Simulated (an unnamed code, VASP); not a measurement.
InP in VASP and in the unnamed code

```xyz
2
Lattice="0.0000 2.7838 2.7838 2.7838 0.0000 2.7838 2.7838 2.7838 0.0000" Properties=species:S:1:pos:R:3 pbc="T T T"
In    0.0000    0.0000    0.0000
P     2.7838    2.7838    2.7838
```

Alike in both runs: task single point; functional r2SCAN; k mesh 14 × 14 × 14; occupations gaussian, width 0.05 eV; no spin polarisation.

|  | VASP | unnamed code |
| --- | --- | --- |
| version | VASP 6.6.1 | unnamed code |
| potentials or method | VASP PAW PBE potentials, release 64 (In_d, P) | scalar-relativistic, plane waves, PAW |
| plane-wave cutoff (eV) | 520 | 500 |
| valence electrons in the cell | 18 | 18 |

|  | VASP | unnamed code | unnamed code less VASP |
| --- | --- | --- | --- |
| gap on the k mesh at the Fermi level (eV) | none | none | - |
| pressure (GPa) | -3.0 | -3.0 | -0.01 |

VASP's potentials were made for PBE, not for r2SCAN. A gap of «none» marks a metal or a gap that the smearing closes.

Time and hardware:

|  | VASP | unnamed code |
| --- | --- | --- |
| wall time | not given | 6.6 s |
| run on | 1 core | 1 thread |
| processor | Intel Xeon 6975P-C (Granite Rapids) | Intel Xeon at 2.7 GHz |
| launch command | `mpirun -np 1 vasp_std > vasp.out` | `dft run input.yaml --threads 1 --pin off --max-ram 2560MiB --backend cpu --events-out ev --progress --plain --runs-dir out` |

Each time is that of a single run on a host shared with other jobs, which can slow it. A time includes anything else that the run computed. The unnamed code was a development build.
